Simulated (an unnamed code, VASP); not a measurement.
**Two plane-wave programs on HfN**

INCAR

```
PREC = Accurate
ENCUT = 520
EDIFF = 1E-6
ISMEAR = 0
SIGMA = 0.15
LREAL = F
LASPH = T
NELM = 80
ALGO = Normal
ISIF = 2
LWAVE = F
LCHARG = T
GGA = PS
LELF = T
LVHAR = T
NBANDS = 14
```

Contents of KPOINTS:

```
Automatic mesh
0
Gamma
  22 22 22
```

POSCAR

```
HfN
1.0
    0.0000000000      2.1597615043      2.4335340893
    2.7073066743      0.0000000000      2.4335340893
    2.7073066743      2.1597615043      0.0000000000
Hf N
1 1
Direct
    0.0000000000      0.0000000000      0.0000000000
    0.7500000000      0.7500000000      0.7500000000
```

Input for the unnamed code:

```yaml
crystal:
  lattice:
    - [0.0, 2.1597615043, 2.4335340893]
    - [2.7073066743, 0.0, 2.4335340893]
    - [2.7073066743, 2.1597615043, 0.0]
  atoms:
    - { symbol: Hf, position: [0.0, 0.0, 0.0] }
    - { symbol: "N", position: [0.75, 0.75, 0.75] }
basis:
  ecutwfc: 420
kpoints:
  mp_grid: { grid: [22, 22, 22] }
hamiltonian:
  xc: pbesol
scf:
  occupations: { method: gaussian, width: 0.15 }
output:
  forces: true
  stress: true
  eigenvalues: true
```

Change from the starting cell: strain +0.1125 x Voigt [1, -1, 0, 0, 0, 0], atoms carried along.

Alike in both runs: task single point; functional PBEsol; k mesh 22 × 22 × 22; occupations gaussian, width 0.15 eV; no spin polarisation.

|  | VASP | unnamed code |
| --- | --- | --- |
| version | VASP 6.6.1 | unnamed code |
| potentials or method | VASP PAW PBE potentials, release 64 (Hf_pv, N) | scalar-relativistic, plane waves, PAW |
| plane-wave cutoff (eV) | 520 | 420 |
| valence electrons in the cell | 15 | 31 |

```tsv
	VASP	unnamed code	unnamed code less VASP
gap on the k mesh at the Fermi level (eV)	none	none	-
pressure (GPa)	-0.7	0.2	+0.93
traceless stress, the component that is largest in VASP (GPa)	-15.61	-15.51	+0.102
```

VASP's potentials were made for PBE, not for PBEsol. A gap of «none» marks a metal or a gap that the smearing closes. The functional is the same, so the differences come from potentials, cutoffs and numerics. VASP's potentials hold 15 valence electrons a cell and the unnamed code's 31, so a difference there can come from the potentials and not from the codes.

Spin-orbit coupling is off throughout.

How long it took:

- unnamed code: 137 s of wall time on 1 thread of an Intel Xeon at 2.5 GHz (Skylake/Cascade Lake), started by `dft run input.yaml --threads 1 --pin off --max-ram 2560MiB --backend cpu --events-out ev --progress --plain --runs-dir out`.

Each run was timed once on a shared host, so it is rough. A run may also have computed things that aren't shown. The unnamed code was a development build.
